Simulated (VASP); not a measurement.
Pb:

```xyz
1
Lattice="0.0000 2.5210 2.5210 2.5210 0.0000 2.5210 2.5210 2.5210 0.0000" Properties=species:S:1:pos:R:3 pbc="T T T"
Pb    0.0000    0.0000    0.0000
```

| Item | Value |
| --- | --- |
| Program | VASP 6.6.1 |
| Task | relaxation of cell and atoms |
| Functional | LDA |
| Potentials or basis | VASP PAW LDA potentials, release 64 (Pb_d) |
| Cutoff | 500 eV |
| k mesh | 14 × 14 × 14 |
| Occupations | gaussian, width 0.1 eV |
| Spin | no spin polarisation |

At the start: pressure -4.0 GPa; volume 32.04 Å³/atom.

Task: How do energy, volume and symmetry change on relaxing?

Result: Over 3 steps the energy falls by 39.8 meV/atom and the volume is 29.12 Å³/atom (-9.1 %); space group Fm-3m (No. 225, to 0.1 Å) before and after.

The path:
```
step  energy change (eV)  largest force (eV/Å)  pressure (GPa)  volume (Å³)
   1              0.0000                0.0000           -3.96        32.04
   2             -0.0375                0.0000            1.20        28.51
   3             -0.0398                0.0000            0.00        29.12
```

Final structure:
```
CELL_PARAMETERS angstrom
0.00000 2.44194 2.44194
2.44194 0.00000 2.44194
2.44194 2.44194 0.00000
ATOMIC_POSITIONS crystal
Pb 0.00000 0.00000 0.00000
```

Time and hardware: the LDA cell relaxation behind this took 72 s of wall time on one MPI rank of Intel Xeon 8481C. The command was `mpirun -np 1 vasp_std > vasp.out`. The host was shared with other jobs, which can slow a run.
